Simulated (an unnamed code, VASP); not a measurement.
## TiAl: VASP beside the unnamed code

INCAR

```
SYSTEM = TiAl
PREC = Accurate
ENCUT = 520
EDIFF = 1E-7
ISMEAR = 0
SIGMA = 0.15
LREAL = .False.
LASPH = .True.
NELM = 60
ALGO = Fast
ISIF = 2
LWAVE = .False.
LCHARG = .False.
GGA = PS
NBANDS = 14
```

Contents of KPOINTS:

```
regular mesh
0
Gamma
  18 18 10
  0 0 0
```

The input POSCAR:

```
TiAl
1.0
    2.8672622327      0.0000000000      0.0000000000
   -1.4336311163      2.4831219328      0.0000000000
    0.0000000000      0.0000000000      4.6780830000
Ti Al
1 1
Direct
   -0.0697529503      0.0000000000      0.0000000000
    0.3333333333      0.6666666667      0.5000000000
```

Input for the unnamed code:

```yaml
crystal:
  lattice:
    - [2.8672622327, 0.0, 0.0]
    - [-1.4336311163, 2.4831219328, 0.0]
    - [0.0, 0.0, 4.678083]
  atoms:
    - { symbol: Ti, position: [-0.0697529503, 0.0, 0.0] }
    - { symbol: Al, position: [0.3333333333, 0.6666666667, 0.5] }
basis:
  ecutwfc: 420
kpoints:
  mp_grid: { grid: [18, 18, 10] }
hamiltonian:
  xc: pbesol
scf:
  occupations: { method: gaussian, width: 0.15 }
output:
  forces: true
  stress: true
  eigenvalues: true
  write_density: true
  write_potential: true
  elf: true
  volumetric_format: npy
```

Alike in both runs: task single point; functional PBEsol; k mesh 18 × 18 × 10; occupations gaussian, width 0.15 eV; no spin polarisation.

```csv
,VASP,unnamed code
version,VASP 6.6.1,unnamed code
potentials or method,"VASP PAW PBE potentials, release 64 (Ti_sv, Al)","scalar-relativistic, plane waves, PAW"
plane-wave cutoff (eV),520,420
valence electrons in the cell,15,15
```

```csv
,VASP,unnamed code,unnamed code less VASP
gap on the k mesh at the Fermi level (eV),none,none,-
pressure (GPa),-2.6,-2.5,+0.11
"traceless stress, the component that is largest in VASP (GPa)",2.77,2.76,-0.004
rms of the force components (eV/Å),0.227,0.227,-0.0001
```

VASP's potentials were made for PBE, not for PBEsol. Atom by atom the forces differ by 0.000 eV/Å (rms over components). A gap of «none» marks a metal or a gap that the smearing closes. The functional is the same, so the differences come from potentials, cutoffs and numerics.

Run times:

- unnamed code: 37 s of wall time on 1 thread of an AMD EPYC 7R43 (Zen 3), started by `dft run input.yaml --threads 1 --pin off --max-ram 2560MiB --backend cpu --events-out ev --progress --plain --runs-dir out`.

Each run was timed once on a shared host, so it is rough. A time includes anything else that the run computed. The unnamed code was a development build.
